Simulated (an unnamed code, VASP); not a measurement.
## One calculation of MoS2, two programs

```
S Mo
1.0
     3.11688    0.00000    0.00000
    -1.55844    2.69930    0.00000
     0.00000    0.00000   25.02769
S Mo
2 1
Direct
  0.66667 0.33333 0.55688
  0.66667 0.33333 0.68521
  0.33333 0.66667 0.62307
```

Alike in both runs: task single point; functional PBEsol; dispersion D3(BJ); k mesh 12 × 12 × 1; occupations gaussian, width 0.04 eV; no spin polarisation.

|  | VASP | unnamed code |
| --- | --- | --- |
| version | VASP 6.6.1 | unnamed code |
| potentials or method | VASP PAW PBE potentials, release 64 (S, Mo_sv), cutoff 400 eV | scalar-relativistic, plane waves, PAW |
| valence electrons in the cell | 26 | 26 |

|  | VASP | unnamed code | unnamed code less VASP |
| --- | --- | --- | --- |
| gap on the k mesh at the Fermi level (eV) | 1.73 | 1.73 | -0.003 |
| least direct gap on the mesh (eV) | 1.97 | 1.96 | -0.005 |
| rms of the force components (eV/Å) | 0.692 | 0.693 | +0.0010 |

VASP's potentials were made for PBE, not for PBEsol, and the unnamed code warns of the same on its side.

Cost of the runs:

- unnamed code: 2.3 s of wall time on 4 threads of an Intel Xeon Platinum 8375C (Ice Lake), started by `dft run input.yaml --threads 4 --pin off --max-ram 10240MiB --backend cpu --events-out ev --progress --plain --runs-dir out`.

Each run was timed once on a shared host, so it is rough. A time includes anything else that the run computed. The unnamed code was a development build. These times show the scale of the cost.
